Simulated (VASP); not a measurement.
Here is a VASP 6.6.1 calculation.

The input POSCAR:

```
TaN
1.0
    0.0000000000      2.1790013100      2.1790013100
    2.1790013100      0.0000000000      2.1790013100
    2.1790013100      2.1790013100      0.0000000000
Ta N
1 1
Direct
    0.5000000000      0.5000000000      0.5000000000
    0.0000000000      0.0000000000      0.0000000000
```

INCAR.step1

```
SYSTEM = TaN
PREC = Accurate ; ENCUT = 660
ISMEAR = 0 ; SIGMA = 0.05
LREAL = .FALSE. ; LASPH = .TRUE.
NELM = 200 ; ISPIN = 2
MAGMOM = 0 0 ; NUPDOWN = 0.0
LMAXMIX = 4 ; LDAU = .TRUE.
LDAUTYPE = 2 ; LDAUL = 2 -1
LDAUU = 4 0 ; LDAUJ = 0 0
NBANDS = 19 ; GGA = PE
ALGO = Normal ; EDIFF = 1E-5
LWAVE = .TRUE. ; LCHARG = .FALSE.
GGA_COMPAT = .FALSE.
```

File INCAR.step2:

```
SYSTEM = TaN
PREC = Accurate ; ENCUT = 660
EDIFF = 1E-6 ; ISMEAR = 0
SIGMA = 0.05 ; LREAL = .FALSE.
LASPH = .TRUE. ; NELM = 200
ALGO = Normal ; ISIF = 2
LWAVE = .FALSE. ; LCHARG = .TRUE.
ISPIN = 2 ; MAGMOM = 0 0
LORBIT = 11 ; NUPDOWN = 0.0
LMAXMIX = 4 ; LDAU = .TRUE.
LDAUTYPE = 2 ; LDAUL = 2 -1
LDAUU = 4 0 ; LDAUJ = 0 0
LDAUPRINT = 1 ; METAGGA = R2SCAN
LMIXTAU = .TRUE. ; LELF = .TRUE.
LVHAR = .TRUE. ; NBANDS = 19
ISTART = 1 ; GGA_COMPAT = .FALSE.
```

Contents of KPOINTS:

```
regular mesh
0
G
  7 7 7
  0 0 0
```

Potentials or basis: VASP PAW PBE potentials, release 64 (Ta_pv, N).

The run is started by

```sh
$ cat potpaw_PBE.64/Ta_pv/POTCAR potpaw_PBE.64/N/POTCAR > POTCAR
$ cp INCAR.step1 INCAR
$ mpirun -np 1 vasp_std > vasp.out
$ cp INCAR.step2 INCAR
$ mpirun -np 1 vasp_std > vasp.out
```

What does it give for the pressure?

24.8 GPa.

Eigenvalues of the final occupation matrices:
| site | spin | trace | eigenvalues |
| --- | --- | --- | --- |
| site 1 d | 1 | 1.19 | 0.20 0.20 0.26 0.26 0.26 |
| site 1 d | 2 | 1.19 | 0.20 0.20 0.26 0.26 0.26 |

Caveat: the cell stands under pressure; the PAW data sets were made with another functional, which shifts forces and pressure a little; spin-orbit coupling is left out, which moves the levels of the heavy elements; the total moment is fixed, so each spin has its own Fermi level.

Run time: the r2SCAN+U single point behind this (2 atoms in its input) needed 88 s of wall time on one MPI rank of Intel Xeon (Emerald Rapids). The host was shared with other jobs, which can slow a run.
